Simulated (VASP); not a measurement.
WS2 (m.b): single point with PBEsol+D3(BJ)

WS2 (m.b), a slab with vacuum:

```
S W
1.0
     3.12037    0.00000    0.00000
    -1.56018    2.70232    0.00000
     0.00000    0.00000   24.46000
S W
2 1
Direct
  0.00000 0.00000 0.55606
  0.00000 0.00000 0.68453
  0.33333 0.66667 0.62018
```

```
Program                : VASP 6.6.1
Task                   : single point
Functional             : PBEsol
Dispersion             : D3(BJ)
Potentials or basis    : VASP PAW PBE potentials, release 64 (S, W_sv)
Cutoff                 : 400 eV
k mesh                 : 12 × 12 × 1
Occupations            : gaussian, width 0.04 eV
Spin                   : no spin polarisation
Dipole correction      : yes
Further INCAR settings : ALGO = Normal; EDIFF = 1e-06; NBANDS = 20; NELMDL = -8
```

```
Largest force              : 0.121 eV/Å
Band gap on the k mesh     : 1.99 eV, indirect (least direct gap 2.05 eV)
Dispersion energy per atom : -0.253 eV
```

Forces in eV/Å, atoms in the order of the input:
```
S    0.000  0.000 -0.121
S    0.000  0.000  0.028
W    0.000  0.000  0.093
```

Levels at points of the mesh, in eV from the valence-band top:
| k point | band 9 | band 10 | band 11 | band 12 | band 13 | band 14 | band 15 | band 16 | band 17 | band 18 |
| --- | --- | --- | --- | --- | --- | --- | --- | --- | --- | --- |
| (0.00, 0.00, 0.00) | -2.83 | -2.28 | -1.52 | -1.52 | -0.23 | 3.06 | 3.06 | 3.22 | 3.22 | 5.16 |
| (0.50, 0.00, 0.00) | -4.58 | -3.44 | -2.26 | -1.13 | -0.99 | 3.13 | 3.49 | 4.11 | 4.92 | 5.26 |

Run time: 47 s on 1 thread of AMD EPYC 9R45 96-Core Processor (Zen 5) (shared host), peak memory 0.22 GiB.

Caveat: the PAW data sets were made with another functional, which shifts forces and pressure a little; spin-orbit coupling is left out, which moves the levels of the heavy elements.
